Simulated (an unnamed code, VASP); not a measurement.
**NaF: VASP beside the unnamed code**

Contents of POSCAR:

```
NaF
1.0
    0.0000000000      2.5312613597      2.5312613597
    2.5312613597      0.0000000000      2.5312613597
    2.5312613597      2.5312613597      0.0000000000
Na F
1 1
Direct
    0.0000000000      0.0000000000      0.0000000000
    0.2500000000      0.2500000000      0.2500000000
```

The input INCAR.step1:

```
PREC = Accurate ; ENCUT = 520
EDIFF = 1E-5 ; ISMEAR = 0
SIGMA = 0.01 ; LREAL = False
LASPH = True ; NELM = 80
ALGO = Normal ; ISIF = 2
LWAVE = True ; LCHARG = False
NBANDS = 14 ; GGA = PE
```

INCAR.step2

```
PREC = Accurate ; ENCUT = 520
EDIFF = 1E-6 ; ISMEAR = 0
SIGMA = 0.01 ; LREAL = False
LASPH = True ; NELM = 80
ALGO = Normal ; ISIF = 2
LWAVE = False ; LCHARG = False
GGA = PE ; LHFCALC = True
AEXX = 0.05 ; HFSCREEN = 0.2078
PRECFOCK = Normal ; NBANDS = 14
ISTART = 1
```

Contents of KPOINTS:

```
Automatic mesh
0
Gamma
  4 4 4
```

Input for the unnamed code:

```yaml
crystal:
  lattice:
    - [0.0, 2.5312613597, 2.5312613597]
    - [2.5312613597, 0.0, 2.5312613597]
    - [2.5312613597, 2.5312613597, 0.0]
  atoms:
    - { symbol: Na, position: [0.0, 0.0, 0.0] }
    - { symbol: F, position: [0.25, 0.25, 0.25] }
kpoints:
  mp_grid: { grid: [4, 4, 4] }
hamiltonian:
  xc:
    exchange: pbe
    correlation: pbe
    exx: { coeff: 0.05, omega: 0.2078 }
scf:
  occupations: { method: fixed }
  n_extra_bands: 4
output:
  forces: true
  stress: true
  eigenvalues: true
```

Alike in both runs: task single point; functional PBE-based screened hybrid with a share of 0.05 of exact exchange and HFSCREEN = 0.2078; k mesh 4 × 4 × 4; no spin polarisation.

```csv
,VASP,unnamed code
version,VASP 6.6.1,unnamed code
potentials or method,"VASP PAW PBE potentials, release 64 (Na_pv, F)",plane waves
plane-wave cutoff (eV),520,420
occupations,"gaussian, width 0.01 eV",fixed
valence electrons in the cell,14,16
```

VASP gave:

* gap on the k mesh at the Fermi level (eV): 6.01
* pressure (GPa): 1.7

Problem. What did the unnamed code give for the same quantities?

Solution. gap on the k mesh at the Fermi level (eV): 6.03; pressure (GPa): 1.7.

VASP's potentials were made for PBE, not for PBE-based screened hybrid. VASP's potentials hold 14 valence electrons a cell and the unnamed code's 16, so a difference there can come from the potentials and not from the codes. The unnamed code's warnings: stress exchange threshold loose, stress scf threshold loose.

The k mesh is coarse, so the values compare programs but aren't converged.

Run times:

|  | VASP | unnamed code |
| --- | --- | --- |
| wall time | not given | 22 s |
| run on | 1 core | 4 threads |
| processor | Intel Xeon Platinum 8259CL (Skylake/Cascade Lake) | not recorded |
| launch command | `mpirun -np 1 vasp_std > vasp.out` | `dft run input.yaml --threads 4 --pin off --max-ram 3686MiB --backend cpu --events-out ev --progress --plain --runs-dir out` |

Each time is that of a single run on a shared host, so it is rough. A time includes anything else that the run computed. The unnamed code was a development build. These times show the scale of the cost.
